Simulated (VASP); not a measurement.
A run of VASP 6.6.1:

INCAR

```
  PREC = Accurate
  ENCUT = 500
  EDIFF = 1E-6
  ISMEAR = 0
  SIGMA = 0.1
  LREAL = False
  LASPH = True
  NELM = 200
  ALGO = Normal
  ISIF = 2
  LWAVE = False
  LCHARG = False
  ISPIN = 2
  MAGMOM = 0 0 0 0 1 1
  LORBIT = 11
  LMAXMIX = 6
  GGA = PE
  NBANDS = 37
  GGA_COMPAT = False
```

The input KPOINTS:

```
Automatic mesh
0
Gamma
  3 3 4
```

File POSCAR:

```
PrAl3Mo2
1.0
    5.9147326500      0.0000000000      0.0000000000
   -2.9573663200      5.1223087300      0.0000000000
    0.0000000000      0.0000000000      3.8578615300
Pr Al Mo
1 3 2
Direct
    0.0000000000      0.0000000000      0.0000000000
    0.5000000000      0.5000000000      0.5000000000
    0.5000000000      0.0000000000      0.5000000000
    0.0000000000      0.5000000000      0.5000000000
    0.6666666700      0.3333333300      0.0000000000
    0.3333333300      0.6666666700      0.0000000000
```

Potentials or basis: VASP PAW PBE potentials, release 64 (Pr_3, Al, Mo_sv), 4f in core.

The run is started by

```sh
$ cat potpaw_PBE.64/Pr_3/POTCAR potpaw_PBE.64/Al/POTCAR potpaw_PBE.64/Mo_sv/POTCAR > POTCAR
$ mpirun -np 1 vasp_std > vasp.out
```

Hardware: 1 thread of Intel(R) Xeon(R) Platinum 8559C (Emerald Rapids), on a shared host.

Q: How long does it take, and how much memory?

A: Run time: 65 s on 1 thread of Intel(R) Xeon(R) Platinum 8559C (Emerald Rapids), with other jobs on the host, peak memory 0.3 GiB. Counts: scf iterations 15, k points 9.
